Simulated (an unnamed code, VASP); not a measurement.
One calculation of LuSb, two programs

File INCAR:

```
PREC     = Accurate       # precision mode
ENCUT    = 520            # plane-wave cutoff, eV
EDIFF    = 1E-7           # SCF threshold, eV
ISMEAR   = 0              # smearing method
SIGMA    = 0.02           # smearing width, eV
LREAL    = F              # projectors in reciprocal space
LASPH    = T              # aspherical terms in the spheres
NELM     = 120            # most SCF steps
ALGO     = Normal         # electronic algorithm
ISIF     = 2              # what is computed and relaxed
LWAVE    = F              # write WAVECAR
LCHARG   = F              # write CHGCAR
LDIPOL   = T            
IDIPOL   = 3            
DIPOL    = 0.5 0.5 0.500
GGA      = PE             # functional
IVDW     = 12             # dispersion correction
IBRION   = 2              # ionic algorithm
NSW      = 60             # ionic steps
EDIFFG   = -0.01          # ionic threshold
GGA_COMPAT= F            
NELMIN   = 4            
NELMDL   = -8
```

File KPOINTS:

```
Automatic mesh
0
Gamma
  6 6 1
```

The input POSCAR:

```
LuSb
1.0
    4.8588098208      0.0000000000      0.0000000000
   -2.4294049104      4.2078527370      0.0000000000
    0.0000000000      0.0000000000     28.0000000000
Lu Sb
1 1
Direct
    0.3333333333      0.6666666667      0.5001015036
    0.6666666667      0.3333333333      0.4998984964
```

Input for the unnamed code:

```yaml
crystal:
  lattice:
    - [4.8588098208, 0.0, 0.0]
    - [-2.4294049104, 4.207852737, 0.0]
    - [0.0, 0.0, 28.0]
  atoms:
    - { symbol: Lu, position: [0.3333333333, 0.6666666667, 0.5001015036] }
    - { symbol: Sb, position: [0.6666666667, 0.3333333333, 0.4998984964] }
  periodic: [true, true, false]
basis:
  ecutwfc: 420
kpoints:
  mp_grid: { grid: [6, 6, 1] }
  band_path:
    path:
      - [0, 0, 0]
      - [0.5, 0, 0]
      - [0.3333333333333, 0.3333333333333, 0]
      - [0, 0, 0]
    npoints: 8
hamiltonian:
  xc: pbe
  dispersion: d3bj
scf:
  occupations: { method: gaussian, width: 0.02 }
output:
  forces: true
  stress: true
  eigenvalues: true
  write_density: true
  write_potential: true
  elf: true
  volumetric_format: npy
relax:
  adjacent_minimum: "off"
  f_tol: 0.01
  max_steps: 40
```

Change from the starting cell: biaxial strain -0.020, atoms relaxed.

Alike in both runs: task relaxation of the atoms; functional PBE; dispersion D3(BJ); k mesh 6 × 6 × 1; occupations gaussian, width 0.02 eV; no spin polarisation.

|  | VASP | unnamed code |
| --- | --- | --- |
| version | VASP 6.6.1 | unnamed code |
| potentials or method | VASP PAW PBE potentials, release 64 (Lu, Sb), cutoff 520 eV | scalar-relativistic, plane waves, PAW |
| valence electrons in the cell | 30 | 40 |

```tsv
	VASP	unnamed code	unnamed code less VASP
gap on the k mesh at the Fermi level, each at its own relaxed structure (eV)	1.66	1.50	-0.152
```

VASP's potentials hold 30 valence electrons a cell and the unnamed code's 40, so a difference there can come from the potentials and not from the codes. The unnamed code's warnings: stress scf threshold loose.

Neither program's run includes spin-orbit coupling. Noted on VASP's run: the relaxation stopped at its first step, so nothing moved.

How long it took:

- unnamed code: 57 s of wall time on 2 threads of an Arm Neoverse V1, started by `dft run input.yaml --threads 2 --pin off --max-ram 5632MiB --backend cpu --events-out ev --progress --plain --runs-dir out`.

Each run was timed once on a shared host, so it is rough. The unnamed code's time covers its whole relaxation, of 9 steps. The unnamed code was a development build.
